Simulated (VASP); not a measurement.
Set up this calculation in VASP 6.6.1, as the native input.

* Task: single point
* Functional: PBE
* Potentials or basis: VASP PAW PBE potentials, release 64 (Co, Pt, O)
* Cutoff: 520 eV
* k mesh: 18 × 18 × 18
* Occupations: gaussian, width 0.15 eV
* Spin: no spin polarisation
* Dipole correction: no
* Further INCAR settings: ALGO = Normal; EDIFF = 1e-07; NBANDS = 24

The structure of CoPtO2 lies in POSCAR:

```
CoPtO2
1.0
    1.4059840539      0.8117452720      5.9610846606
   -1.4059840539      0.8117452720      5.9610846606
    0.0000000000     -1.6234905440      5.9610846606
Co Pt O
1 1 2
Direct
    0.5000000000      0.5000000000      0.5000000000
    0.0000000000      0.0000000000      0.0000000000
    0.8876528272      0.8876528272      0.8876528272
    0.1123471728      0.1123471728      0.1123471728
```

This cell differs from its parent crystal: strain -0.015 along x and y, +0.000 along z.

The input as run:

INCAR

```
SYSTEM = CoPtO2
PREC = Accurate
ENCUT = 520
EDIFF = 1E-7
ISMEAR = 0
SIGMA = 0.15
LREAL = .FALSE.
LASPH = .TRUE.
NELM = 60
ALGO = Normal
ISIF = 2
LWAVE = .FALSE.
LCHARG = .FALSE.
GGA = PE
NBANDS = 24
```

KPOINTS

```
regular mesh
0
G
  18 18 18
  0 0 0
```

Potentials or basis: VASP PAW PBE potentials, release 64 (Co, Pt, O).

The run is started by

```console
$ cat potpaw_PBE.64/Co/POTCAR potpaw_PBE.64/Pt/POTCAR potpaw_PBE.64/O/POTCAR > POTCAR
$ mpirun -np 1 vasp_std > vasp.out
```

Results of the run:

```
Pressure               : 7.2 GPa
Largest force          : 0.260 eV/Å
Band gap on the k mesh : zero (an odd number of electrons rules out a gap without spin polarisation)
```

Caveat: the cell differs from its parent crystal (strain -0.015 along x and y, +0.000 along z); the cell stands under pressure; spin-orbit coupling is left out, which moves the levels of the heavy elements; an odd number of electrons without spin polarisation forces a metal; a magnetic or distorted state may lie lower; the run has no spin polarisation; semilocal functionals often make such compounds metallic where correlation or magnetic order opens a gap, which also shifts bond lengths.

It took 32 min on 1 thread of AMD EPYC 9R45 96-Core Processor (Zen 5), on a shared host, peak memory 0.76 GiB.
